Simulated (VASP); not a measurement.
Write the native input for VASP 6.6.1 that does the following.

```
Task                   : relaxation of cell and atoms
Functional             : PBEsol
Potentials or basis    : VASP PAW PBE potentials, release 64 (Sn_d, Se)
Cutoff                 : 600 eV
k mesh                 : 4 × 4 × 6
Occupations            : fermi-dirac, width 0.03 eV
Spin                   : no spin polarisation
Dipole correction      : no
Further INCAR settings : ALGO = Normal; EDIFF = 1e-06; IBRION = 2; EDIFFG = -0.01; NSW = 100; ISIF = 3
```

The structure of SnSe2 lies in POSCAR:

```
SnSe2
1.0
    6.2831840400      0.0000000000      0.0000000000
    0.0000000000      6.2831840400      0.0000000000
    0.0000000000      0.0000000000      4.2001219500
Sn Se
2 4
Direct
    0.5000000000      0.5000000000      0.5000000000
    0.0000000000      0.0000000000      0.0000000000
    0.6955720000      0.6955720000      0.0000000000
    0.8044280000      0.1955720000      0.5000000000
    0.3044280000      0.3044280000      0.0000000000
    0.1955720000      0.8044280000      0.5000000000
```

These files were run (other wordings do the same):

INCAR

```
ALGO     = Normal         # electronic algorithm
EDIFF    = 1E-6           # SCF threshold, eV
EDIFFG   = -0.01          # ionic threshold
ENCUT    = 600            # plane-wave cutoff, eV
GGA      = PS             # functional
IBRION   = 2              # ionic algorithm
ISIF     = 3              # what is computed and relaxed
ISMEAR   = -1             # smearing method
LASPH    = True           # aspherical terms in the spheres
LCHARG   = False          # write CHGCAR
LREAL    = False          # projectors in reciprocal space
LWAVE    = False          # write WAVECAR
NELM     = 80             # most SCF steps
NSW      = 100            # ionic steps
PREC     = Accurate       # precision mode
SIGMA    = 0.03           # smearing width, eV
```

KPOINTS

```
k-points
0
Gamma
  4 4 6
```

Potentials or basis: VASP PAW PBE potentials, release 64 (Sn_d, Se).

The run is started by

```sh
$ cat potpaw_PBE.64/Sn_d/POTCAR potpaw_PBE.64/Se/POTCAR > POTCAR
$ mpirun -np 1 vasp_std > vasp.out
```

Results of the run:

| Item | Value |
| --- | --- |
| Relaxed volume | 27.45 Å³/atom |
| Relaxed cell | a = 6.426 Å, b = 6.426 Å, c = 3.987 Å, α = 90.00°, β = 90.00°, γ = 90.00° |
| Space group after relaxing (to 0.1 Å) | P4_2/mnm (No. 136) |
| Energy gained by relaxing | 10.6 meV/atom |
| Ionic steps | 9 |
| Pressure after relaxing | 0.0 GPa |
| Largest force after relaxing | 0.003 eV/Å |
| Band gap on the k mesh | zero (bands 26 and 27 overlap by 0.03 eV) |

Caveat: semilocal functionals underestimate gaps, and a narrow one can read as zero; the PAW data sets were made with another functional, which shifts forces and pressure a little; spin-orbit coupling is left out, which moves the levels of the heavy elements.

Wall time 11 min on 1 thread of Intel Xeon 8481C (shared host), peak memory 0.38 GiB.
